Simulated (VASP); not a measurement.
Input of a VASP 6.6.1 run:

The input POSCAR:

```
Fe
1.0
   -1.3650158294      1.3650158294      1.3650158294
    1.3650158294     -1.3650158294      1.3650158294
    1.3650158294      1.3650158294     -1.3650158294
Fe
1
Direct
    0.0000000000      0.0000000000      0.0000000000
```

INCAR.step1

```
SYSTEM = Fe
ALGO = Normal
EDIFF = 1E-5
ENCUT = 660
GGA = PE
GGA_COMPAT = .False.
ISMEAR = -1
LASPH = .True.
LCHARG = .False.
LREAL = .False.
LWAVE = .True.
NBANDS = 10
NELM = 120
PREC = Accurate
SIGMA = 0.3
```

Contents of INCAR.step2:

```
SYSTEM = Fe
ALGO = Normal
EDIFF = 1E-6
ENCUT = 660
GGA_COMPAT = .False.
ISIF = 2
ISMEAR = -1
ISTART = 1
LASPH = .True.
LCHARG = .True.
LELF = .True.
LMIXTAU = .True.
LREAL = .False.
LVHAR = .True.
LWAVE = .False.
METAGGA = R2SCAN
NBANDS = 10
NELM = 120
PREC = Accurate
SIGMA = 0.3
```

File KPOINTS:

```
k-points
0
Gamma
  16 16 16
  0 0 0
```

Potentials or basis: VASP PAW PBE potentials, release 64 (Fe).

Command:

```sh
$ cat potpaw_PBE.64/Fe/POTCAR > POTCAR
$ cp INCAR.step1 INCAR
$ mpirun -np 1 vasp_std > vasp.out
$ cp INCAR.step2 INCAR
$ mpirun -np 1 vasp_std > vasp.out
```

Task: Estimate the band gap on the k mesh.

Result: Zero (band 4 reaches 8.05 eV, above the bottom of band 5 at 5.92 eV).

Task: Predict the pressure.

Result: 6.2 GPa.

Caveat: the PAW data sets were made with another functional, which shifts forces and pressure a little; the run has no spin polarisation. Spin polarisation is off, so any magnetic state and its effect on volume and gap are missing.

The r2SCAN single point behind this took 32 s of wall time on one MPI rank of Intel Xeon Platinum 8559C (Emerald Rapids). The host was shared with other jobs.
